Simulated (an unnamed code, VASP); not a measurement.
One calculation of SrTe, two programs

INCAR

```
SYSTEM = SrTe
PREC = Accurate ; ENCUT = 500
EDIFF = 1E-6 ; ISMEAR = 0
SIGMA = 0.02 ; LREAL = .FALSE.
LASPH = .TRUE. ; NELM = 120
ALGO = Normal ; ISIF = 2
LWAVE = .FALSE. ; LCHARG = .FALSE.
GGA = PS ; NBANDS = 15
GGA_COMPAT = .FALSE.
```

The input KPOINTS:

```
Automatic mesh
0
G
  6 6 6
  0 0 0
```

File POSCAR:

```
SrTe
1.0
    0.0000000000      3.4388043546      3.4388043546
    3.4388043546      0.0000000000      3.4388043546
    3.4388043546      3.4388043546      0.0000000000
Sr Te
1 1
Direct
    0.0000000000      0.0000000000      0.0000000000
    0.7500000000      0.7500000000      0.7500000000
```

Input for the unnamed code:

```yaml
crystal:
  lattice:
    - [0.0, 3.4388043546, 3.4388043546]
    - [3.4388043546, 0.0, 3.4388043546]
    - [3.4388043546, 3.4388043546, 0.0]
  atoms:
    - { symbol: Sr, position: [0.0, 0.0, 0.0] }
    - { symbol: Te, position: [0.75, 0.75, 0.75] }
basis:
  ecutwfc: 420
kpoints:
  mp_grid: { grid: [6, 6, 6] }
hamiltonian:
  xc: pbesol
scf:
  occupations: { method: gaussian, width: 0.02 }
output:
  forces: true
  stress: true
  eigenvalues: true
```

Alike in both runs: task single point; functional PBEsol; k mesh 6 × 6 × 6; occupations gaussian, width 0.02 eV; no spin polarisation.

```csv
,VASP,unnamed code
version,VASP 6.6.1,unnamed code
potentials or method,"VASP PAW PBE potentials, release 64 (Sr_sv, Te)","scalar-relativistic, plane waves, PAW"
plane-wave cutoff (eV),500,420
valence electrons in the cell,16,26
```

The unnamed code gave:

- gap on the k mesh at the Fermi level (eV): 2.85
- least direct gap on the mesh (eV): 2.85
- pressure (GPa): 7.1

Problem. Which values does VASP return?

Solution. gap on the k mesh at the Fermi level (eV): 2.83; least direct gap on the mesh (eV): 2.83; pressure (GPa): 7.2.

VASP's potentials were made for PBE, not for PBEsol. With one functional, cell and mesh, what is left measures potentials, basis and numerics. VASP's potentials hold 16 valence electrons a cell and the unnamed code's 26, so a difference there can come from the potentials and not from the codes.

Spin-orbit coupling is off throughout.

Run times:

|  | unnamed code | VASP |
| --- | --- | --- |
| wall time | 6 s | not given |
| run on | 1 thread | 1 core |
| processor | not recorded | AMD EPYC 7R13 (Zen 3) |
| launch command | `dft run input.yaml --threads 1 --pin off --max-ram 1331MiB --backend cpu --events-out ev --progress --plain --runs-dir out` | `mpirun -np 1 vasp_std > vasp.out` |

Each run was timed once on a host shared with other jobs, which can slow it. A time includes anything else that the run computed. The unnamed code was a development build.
